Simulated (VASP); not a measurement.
Write the native input for VASP 6.6.1 that does the following.

```yaml
Task: electric field gradients
Functional: LDA
Potentials_or_basis: VASP PAW LDA potentials, release 64 (Ti_sv, Pd_sv_GW)
Cutoff: 470 eV
k_mesh: 11 × 11 × 11
Occupations: fermi-dirac, width 0.05 eV
Spin: no spin polarisation
Dipole_correction: no
Further_INCAR_settings: ALGO = Normal; EDIFF = 1e-08; NBANDS = 41
```

The structure of TiPd3 lies in POSCAR:

```
TiPd3
1.0
    3.8200000000      0.0000000000      0.0000000000
    0.0000000000      3.8200000000      0.0000000000
    0.0000000000      0.0000000000      3.8964000000
Ti Pd
1 3
Direct
    0.0000000000      0.0000000000      0.0000000000
    0.0000000000      0.5000000000      0.5000000000
    0.5000000000      0.0000000000      0.5000000000
    0.5000000000      0.5000000000      0.0000000000
```

This cell differs from its parent crystal: zz strain of +2 %.

One way to write it, as run:

INCAR

```
ALGO = Normal
EDIFF = 1E-8
ENCUT = 470
GGA = CA
GGA_COMPAT = False
ISIF = 2
ISMEAR = -1
LASPH = True
LCHARG = False
LEFG = True
LREAL = False
LWAVE = False
NBANDS = 41
NELM = 120
PREC = Accurate
SIGMA = 0.05
```

KPOINTS

```
k-points
0
Gamma
  11 11 11
```

Potentials or basis: VASP PAW LDA potentials, release 64 (Ti_sv, Pd_sv_GW).

Command:

```bash
$ cat potpaw_LDA.64/Ti_sv/POTCAR potpaw_LDA.64/Pd_sv_GW/POTCAR > POTCAR
$ mpirun -np 1 vasp_std > vasp.out
```

It gave:

| Property | Result |
| --- | --- |
| Pressure | -4.3 GPa |
| Band gap on the k mesh | zero (bands 33 and 34 overlap by 1.29 eV) |
| Largest electric field gradient by atom | Ti +1.0; Pd -74.4, -75.5 (each value once) V/Å² |

Caveat: the cell differs from its parent crystal (zz strain of +2 %); the cell stands under tension; without QUAD_EFG the Cq values of the log hold for a quadrupole moment of 1 mb, not for the nuclei.

Run time: 8 min on 1 thread of Intel(R) Xeon(R) Platinum 8259CL CPU @ 2.50GHz (Skylake/Cascade Lake), on a shared host, peak memory 0.33 GiB.
